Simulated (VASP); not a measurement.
Input of a VASP 6.6.1 run:

INCAR

```
SYSTEM = Al
PREC     = Accurate       ! precision mode
ENCUT    = 520            ! plane-wave cutoff, eV
EDIFF    = 1E-7           ! SCF threshold, eV
ISMEAR   = -1             ! smearing method
SIGMA    = 0.05           ! smearing width, eV
LREAL    = .False.        ! projectors in reciprocal space
LASPH    = .True.         ! aspherical terms in the spheres
NELM     = 100            ! most SCF steps
ALGO     = Normal         ! electronic algorithm
ISIF     = 2              ! what is computed and relaxed
LWAVE    = .False.        ! write WAVECAR
LCHARG   = .True.         ! write CHGCAR
GGA      = PE             ! functional
LELF     = .True.         ! ELF
LVHAR    = .True.       
NBANDS   = 8              ! bands
```

File KPOINTS:

```
Automatic mesh
0
Gamma
  15 15 15
  0 0 0
```

File POSCAR:

```
Al
1.0
    2.7433027372      0.0000000000      0.0000000000
    0.0000000000      2.7433027372      0.0000000000
    0.0000000000      0.0000000000      2.7433027372
Al
1
Direct
    0.0000000000      0.0000000000      0.0000000000
```

Potentials or basis: VASP PAW PBE potentials, release 64 (Al).

Launch:

```console
$ cat potpaw_PBE.64/Al/POTCAR > POTCAR
$ mpirun -np 1 vasp_std > vasp.out
```

Q: What does it give for the pressure?

A: -1.3 GPa.

The PBE single point behind this needed 5 s (wall time) on one MPI rank of Intel Xeon 6975P-C (Granite Rapids). The host was shared with other jobs, which can slow a run.
